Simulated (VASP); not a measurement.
# InAs (F-43m) in VASP: single point with LDA

Aim: the single point of InAs with LDA.

Program: VASP 6.6.1. These are calculated values, not measurements. Logs are shortened: lines on timing, memory, paths and dates and some standing lists are left out, and cuts for length are marked.

## 1. The cell of the first run

The structure is cubic, space group F-43m (No. 216). Conventional cell: a = 6.026 Å, b = 6.026 Å, c = 6.026 Å, α = 90.00°, β = 90.00°, γ = 90.00°. In (site symmetry -43m) has 4 As at 2.61 Å within 3.4 Å. As (site symmetry -43m) has 4 In at 2.61 Å within 3.4 Å.

## 2. Single point, LDA

Contents of POSCAR:

```
InAs
1.0
    0.0000000000      3.0129534736      3.0129534736
    3.0129534736      0.0000000000      3.0129534736
    3.0129534736      3.0129534736      0.0000000000
In As
1 1
Direct
    0.0000000000      0.0000000000      0.0000000000
    0.2500000000      0.2500000000      0.2500000000
```

Contents of INCAR.step1:

```
ALGO = Normal
EDIFF = 1E-6
ENCUT = 400
GGA = CA
GGA_COMPAT = False
ISIF = 2
ISMEAR = 0
LASPH = True
LCHARG = True
LORBIT = 11
LREAL = False
LWAVE = False
NBANDS = 16
NEDOS = 2001
NELM = 120
PREC = Accurate
SIGMA = 0.1
```

Contents of KPOINTS.step1:

```
k-points
0
Gamma
  12 12 12
```

Contents of INCAR.step2:

```
ALGO = Normal
EDIFF = 1E-6
ENCUT = 400
GGA = CA
GGA_COMPAT = False
ICHARG = 11
ISIF = 2
ISMEAR = -5
LASPH = True
LCHARG = False
LORBIT = 11
LREAL = False
LWAVE = False
NEDOS = 2001
NELM = 120
PREC = Accurate
SIGMA = 0.1
```

Contents of KPOINTS.step2:

```
k-points
0
Gamma
  18 18 18
```

Potentials or basis: VASP PAW LDA potentials, release 64 (In_d, As).

On the command line:

```bash
$ cat potpaw_LDA.64/In_d/POTCAR potpaw_LDA.64/As/POTCAR > POTCAR
$ cp INCAR.step1 INCAR
$ cp KPOINTS.step1 KPOINTS
$ mpirun -np 1 vasp_std > vasp.out
$ cp INCAR.step2 INCAR
$ cp KPOINTS.step2 KPOINTS
$ mpirun -np 1 vasp_std > vasp.out
```

OUTCAR:

```text
EDIFF = 1E-6
   ENCUT = 400
   GGA = CA
   ICHARG = 11
   ISIF = 2
   ISMEAR = -5
   LASPH = True
   LORBIT = 11
   LREAL = False
   NELM = 120
   PREC = Accurate

 ion  position               nearest neighbor table
   1  0.000  0.000  0.000-   2 2.61   2 2.61   2 2.61   2 2.61
   2  0.250  0.250  0.250-   1 2.61   1 2.61   1 2.61   1 2.61

  LATTYP: Found a face centered cubic cell.
 ALAT       =     6.0259069472

  Lattice vectors:

 A1 = (   0.0000000000,   3.0129534736,   3.0129534736)
 A2 = (   3.0129534736,   0.0000000000,   3.0129534736)
 A3 = (   3.0129534736,   3.0129534736,   0.0000000000)

Analysis of symmetry for initial positions (statically):
=====================================================================
 Subroutine PRICEL returns:
 Original cell was already a primitive cell.

 Routine SETGRP: Setting up the symmetry group for a
 face centered cubic supercell.

 Subroutine GETGRP returns: Found 24 space group operations
 (whereof 24 operations were pure point group operations)
 out of a pool of 48 trial point group operations.

The static configuration has the point symmetry T_d .

Analysis of symmetry for dynamics (positions and initial velocities):
=====================================================================
 Subroutine PRICEL returns:
 Original cell was already a primitive cell.

 Routine SETGRP: Setting up the symmetry group for a
 face centered cubic supercell.

 Subroutine GETGRP returns: Found 24 space group operations
 (whereof 24 operations were pure point group operations)
 out of a pool of 48 trial point group operations.

The dynamic configuration has the point symmetry T_d .

 Subroutine INISYM returns: Found 24 space group operations
 (whereof 24 operations are pure point group operations),
 and found     1 'primitive' translations

----------------------------------------------------------------------------------------

                                     Primitive cell

  volume of cell :      54.7025

  direct lattice vectors                    reciprocal lattice vectors
     0.000000000  3.012953474  3.012953474    -0.165950123  0.165950123  0.165950123
     3.012953474  0.000000000  3.012953474     0.165950123 -0.165950123  0.165950123
     3.012953474  3.012953474  0.000000000     0.165950123  0.165950123 -0.165950123

  length of vectors
     4.260959665  4.260959665  4.260959665     0.287434045  0.287434045  0.287434045

  position of ions in fractional coordinates (direct lattice)
     0.000000000  0.000000000  0.000000000
     0.250000000  0.250000000  0.250000000

  ion indices of the primitive-cell ions
   primitive index   ion index
                 1           1
                 2           2

----------------------------------------------------------------------------------------

 KPOINTS: k-points

Automatic generation of k-mesh.
 Grid dimensions read from file:
 generate k-points for:   18   18   18

 Generating k-lattice:

  Cartesian coordinates                     Fractional coordinates (reciprocal lattice)
    -0.009219451  0.009219451  0.009219451     0.055555556  0.000000000  0.000000000
     0.009219451 -0.009219451  0.009219451     0.000000000  0.055555556  0.000000000
     0.009219451  0.009219451 -0.009219451     0.000000000  0.000000000  0.055555556

  Length of vectors
     0.015968558  0.015968558  0.015968558

  Shift w.r.t. Gamma in fractional coordinates (k-lattice)
     0.000000000  0.000000000  0.000000000

 TETIRR: Found    806 inequivalent tetrahedra from    34992

 Subroutine IBZKPT returns following result:
 ===========================================

 Found    195 irreducible k-points:

 Following reciprocal coordinates:
            Coordinates               Weight
  0.000000  0.000000  0.000000      1.000000
  0.055556  0.000000  0.000000      8.000000
  0.111111  0.000000  0.000000      8.000000
  0.166667  0.000000  0.000000      8.000000
  0.222222  0.000000  0.000000      8.000000
  0.277778  0.000000  0.000000      8.000000
[... 16 lines left out ...]
 -0.277778  0.055556  0.000000     24.000000
 -0.222222  0.055556  0.000000     24.000000
 [... further k-points ...]
   k-points           NKPTS =    195   k-points in BZ     NKDIM =    195   number of bands    NBANDS=     13
   number of dos      NEDOS =   2001   number of ions     NIONS =      2
   total plane-waves  NPLWV =  21952
   dimension x,y,z NGX =    28 NGY =   28 NGZ =   28
   dimension x,y,z NGXF=    56 NGYF=   56 NGZF=   56
   ions per type =               1   1
   NGX,Y,Z   is equivalent  to a cutoff of  10.92, 10.92, 10.92 a.u.
   NGXF,Y,Z  is equivalent  to a cutoff of  21.85, 21.85, 21.85 a.u.
 SYSTEM =  unknown system
   PREC   = accura    normal or accurate (medium, high low for compatibility)
   ISTART =      0    job   : 0-new  1-cont  2-samecut
   ICHARG =     11    charge: 1-file 2-atom 10-const
   ISPIN  =      1    spin polarized calculation?
   LNONCOLLINEAR =      F non collinear calculations
   LSORBIT =      F    spin-orbit coupling
   LASPH  =      T    aspherical Exc in radial PAW
   ENCUT  =  400.0 eV  29.40 Ry    5.42 a.u.   6.95  6.95  6.95*2*pi/ulx,y,z
   NELM   =    120;   NELMIN=  2; NELMDL=  0     # of ELM steps
   EDIFF  = 0.1E-05   stopping-criterion for ELM
   LREAL  =      F    real-space projection
   EDIFFG = 0.1E-04   stopping-criterion for IOM
   NSW    =      0    number of steps for IOM
   IBRION =     -1    ionic relax: 0-MD 1-quasi-New 2-CG
   NFREE  =      0    steps in history (QN), initial steepest desc. (CG)
   ISIF   =      2    stress and relaxation
   ISYM   =      2    0-nonsym 1-usesym 2-fastsym
   POTIM  = 0.5000    time-step for ionic-motion
   TEBEG  =    0.0;   TEEND  =   0.0 temperature during run
   PSTRESS=    0.0 pullay stress
   NELECT =      18.0000    total number of electrons
   NUPDOWN=      -1.0000    fix difference up-down
   EMIN   =  10.00;   EMAX   =-10.00  energy-range for DOS
   EFERMI =   0.00;   METHOD = LEGACY
   ISMEAR =    -5;   SIGMA  =   0.10  broadening in eV -4-tet -1-fermi 0-gaus
   EFERMI_NEDOS =   21; number of points for ismear=-14 and -15
   IALGO  =     38    algorithm
   IMIX   =      4    mixing-type and parameters
     AMIX     =   0.40;   BMIX     =  1.00
     AMIX_MAG =   1.60;   BMIX_MAG =  1.00
  volume/ion in A,a.u.               =      27.35       184.58
  Fermi-wavevector in a.u.,A,eV,Ry     =   1.130221  2.135807 17.380065  1.277399
  Thomas-Fermi vector in A             =   2.266916
   LORBIT       =     11    0 simple, 1 ext, 2 COOP (PROOUT), +10 PAW based schemes
   GGA     = CA    functional components
   LHFCALC =     F    Hartree Fock is set to
   AEXX    =    0.0000 exact exchange contribution
   IVDW    =     0    specifies the selected vdW correction
   LEPSILON=     F    determine dielectric tensor
   LRPA    =     F    only Hartree local field effects (RPA)
 non-spin polarized calculation
 Fermi weights with tetrahedron method with Bloechl corrections
  energy-cutoff  :      400.00
  volume of cell :       54.70
 maximum number of plane-waves:      1018

 number of electron      18.0000015 magnetization

 Free energy of the ion-electron system (eV)
  ---------------------------------------------------
  ext. energy  EPLUGINS =         0.00000000
  ---------------------------------------------------
  free energy    TOTEN  =        -9.03116095 eV

  energy without entropy =       -9.03116095  energy(sigma->0) =       -9.03116095

 E-fermi :   4.4458     XC(G=0):  -9.4573

 val. band max:        4.4445089273   @ k =   0.0000   0.0000   0.0000
 cond. band min:       4.4445093445   @ k =   0.0000   0.0000   0.0000
 fundamental gap:      0.0000004172
 Fermi energy:         4.4457810239

 k-point     1 :       0.0000    0.0000    0.0000
  band No.  band energies     occupation
      1      -9.9339      2.00000
      2      -9.9339      2.00000
      3      -9.9339      2.00000
      4      -9.7985      2.00000
      5      -9.7985      2.00000
      6      -7.5375      2.00000
      7       4.1043      2.00000
      8       4.4445      2.00000
      9       4.4445      2.00000
     10       4.4445      0.00001
     11       8.2737      0.00000
     12       8.2737      0.00000
     13       8.2737      0.00000

 k-point     2 :       0.0556    0.0000    0.0000
  band No.  band energies     occupation
      1      -9.9386      2.00000
      2      -9.9326      2.00000
      3      -9.9326      2.00000
      4      -9.7985      2.00000
      5      -9.7985      2.00000
      6      -7.5042      2.00000
      7       3.4958      2.00000
      8       4.4010      2.00000
      9       4.4010      2.00000
     10       4.9391     -0.00000
     11       8.2751      0.00000
     12       8.3374      0.00000
     13       8.3374      0.00000

 k-point     3 :       0.1111    0.0000    0.0000
  band No.  band energies     occupation
      1      -9.9517      2.00000
      2      -9.9290      2.00000
      3      -9.9290      2.00000
      4      -9.7986      2.00000
      5      -9.7986      2.00000
      6      -7.4058      2.00000
      7       2.6893      2.00000
      8       4.2831      2.00000
      9       4.2831      2.00000
     10       5.3834      0.00000
     11       8.3651      0.00000
     12       8.5070      0.00000
     13       8.5070      0.00000

 k-point     4 :       0.1667    0.0000    0.0000
  band No.  band energies     occupation
      1      -9.9710      2.00000
      2      -9.9236      2.00000
      3      -9.9236      2.00000
      4      -9.7986      2.00000
      5      -9.7986      2.00000
      6      -7.2475      2.00000
      7       1.8597      2.00000
      8       4.1202      2.00000
      9       4.1202      2.00000
     10       5.5916      0.00000
     11       8.6720      0.00000
     12       8.7265      0.00000
     13       8.7265      0.00000

 k-point     5 :       0.2222    0.0000    0.0000
  band No.  band energies     occupation
      1      -9.9937      2.00000
      2      -9.9175      2.00000
      3      -9.9175      2.00000
      4      -9.7979      2.00000
      5      -9.7979      2.00000
      6      -7.0377      2.00000
      7       1.0462      2.00000
      8       3.9425      2.00000
      9       3.9425      2.00000
     10       5.6073      0.00000
     11       8.9266      0.00000
     12       8.9266      0.00000
     13       9.1974      0.00000
[... 257 lines left out ...]
 k-point    22 :      -0.3333    0.0556    0.0000
  band No.  band energies     occupation
      1     -10.0453      2.00000
      2      -9.9048      2.00000
      3      -9.9033      2.00000
      4      -9.7965      2.00000
      5      -9.7924      2.00000
      6      -6.4159      2.00000
      7      -0.5917      2.00000
      8       3.2246      2.00000
      9       3.6490      2.00000
     10       5.6723      0.00000
     11       9.0724      0.00000
     12       9.0987      0.00000
     13      10.6057      0.00000

 k-point    23 :      -0.2778    0.0556    0.0000
  band No.  band energies     occupation
      1     -10.0263      2.00000
      2      -9.9097      2.00000
      3      -9.9072      2.00000
      4      -9.7988      2.00000
      5      -9.7940      2.00000
      6      -6.6778      2.00000
      7       0.0393      2.00000
      8       3.3433      2.00000
      9       3.8115      2.00000
     10       5.7583      0.00000
     11       9.0060      0.00000
     12       9.0967      0.00000
     13      10.0217      0.00000

 k-point    24 :      -0.2222    0.0556    0.0000
  band No.  band energies     occupation
      1     -10.0045      2.00000
      2      -9.9157      2.00000
      3      -9.9123      2.00000
      4      -9.8002      2.00000
      5      -9.7954      2.00000
      6      -6.9324      2.00000
      7       0.7626      2.00000
      8       3.5069      2.00000
      9       3.9904      2.00000
     10       5.8325      0.00000
     11       8.8751      0.00000
     12       8.9040      0.00000
     13       9.5407      0.00000

 [... further k-points ...]
[... 5 lines left out ...]
  --------------------------------------------------------------------------------------
  -------------------------------------------------------------------------------------
  Total        0.0518592      0.0518592      0.0518592     -0.0000000     -0.0000000      0.0000000
  in kB        1.5189009      1.5189009      1.5189009     -0.0000000     -0.0000000      0.0000000
  external PRESSURE =       1.5189009 kB  Pullay stress =       0.0000000 kB

 VOLUME and BASIS-vectors are now :
 -----------------------------------------------------------------------------
  energy-cutoff  :      400.00
  volume of cell :       54.70
      direct lattice vectors                 reciprocal lattice vectors
     0.000000000  3.012953474  3.012953474    -0.165950123  0.165950123  0.165950123
     3.012953474  0.000000000  3.012953474     0.165950123 -0.165950123  0.165950123
     3.012953474  3.012953474  0.000000000     0.165950123  0.165950123 -0.165950123

 POSITION                                       TOTAL-FORCE (eV/Angst)
 -----------------------------------------------------------------------------------
      0.00000      0.00000      0.00000         0.000000      0.000000     -0.000000
      1.50648      1.50648      1.50648        -0.000000     -0.000000      0.000000
 -----------------------------------------------------------------------------------
    total drift:                               -0.000000     -0.000000     -0.000000

  FREE ENERGIE OF THE ION-ELECTRON SYSTEM (eV)
  ---------------------------------------------------
  free  energy   TOTEN  =        -9.0311609494 eV

  energy  without entropy=       -9.0311609494  energy(sigma->0) =       -9.03116095

 total charge

# of ion       s       p       d       tot
------------------------------------------
    1        0.865   0.754   9.886  11.505
    2        1.229   1.571   0.023   2.822
--------------------------------------------------
tot          2.093   2.325   9.909  14.328
```

It took 53 s on 1 thread of Intel Xeon 8481C, shared host; peak memory 0.23 GiB.

Results:

- Valence electrons inside the program's atomic spheres: In 11.51; As 2.82

Caveat: spin-orbit coupling is left out, which moves the levels of the heavy elements.
